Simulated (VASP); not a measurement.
Write the native input for VASP 6.6.1 that does the following.

```yaml
Task: relaxation of the atoms
Functional: PBE
Dispersion: D3(BJ)
Potentials_or_basis: VASP PAW PBE potentials, release 64 (Ta_pv, S, Te)
Cutoff: 520 eV
k_mesh: 15 × 15 × 1
Occupations: gaussian, width 0.1 eV
Spin: no spin polarisation
Dipole_correction: yes
Further_INCAR_settings: ALGO = Normal; EDIFF = 1e-06; IBRION = 2; EDIFFG = -0.01; NSW = 60
```

The structure of TaTeS lies in POSCAR:

```
TaTeS
1.0
    3.6363189087      0.0000000000      0.0000000000
   -1.8181594543      3.1491445512      0.0000000000
    0.0000000000      0.0000000000     32.0000000000
Ta S Te
1 1 1
Direct
    0.0000000000      0.0000000000      0.5055223734
    0.3333333333      0.6666666667      0.5497338805
    0.6666666667      0.3333333333      0.4447437461
```

This cell differs from its parent crystal: biaxial strain +0.040.

The input as run:

INCAR

```
PREC     = Accurate       # precision mode
ENCUT    = 520            # plane-wave cutoff, eV
EDIFF    = 1E-6           # SCF threshold, eV
ISMEAR   = 0              # smearing method
SIGMA    = 0.1            # smearing width, eV
LREAL    = False          # projectors in reciprocal space
LASPH    = True           # aspherical terms in the spheres
NELM     = 100            # most SCF steps
ALGO     = Normal         # electronic algorithm
ISIF     = 2              # what is computed and relaxed
LWAVE    = False          # write WAVECAR
LCHARG   = False          # write CHGCAR
LDIPOL   = True         
IDIPOL   = 3            
DIPOL    = 0.5 0.5 0.500
GGA      = PE             # functional
IVDW     = 12             # dispersion correction
IBRION   = 2              # ionic algorithm
NSW      = 60             # ionic steps
EDIFFG   = -0.01          # ionic threshold
```

KPOINTS

```
Automatic mesh
0
Gamma
  15 15 1
```

Potentials or basis: VASP PAW PBE potentials, release 64 (Ta_pv, S, Te).

Command:

```bash
$ cat potpaw_PBE.64/Ta_pv/POTCAR potpaw_PBE.64/S/POTCAR potpaw_PBE.64/Te/POTCAR > POTCAR
$ mpirun -np 1 vasp_std > vasp.out
```

Results of the run:

```
Energy gained by relaxing    : 15.2 meV/atom
Ionic steps                  : 6
Largest force after relaxing : 0.009 eV/Å
Dispersion energy per atom   : -0.305 eV
```

Caveat: the cell differs from its parent crystal (biaxial strain +0.040).

It took 8.4 min on 1 thread of AMD EPYC 7R43 64-Core Processor (Zen 3), with other jobs on the host, peak memory 0.57 GiB.
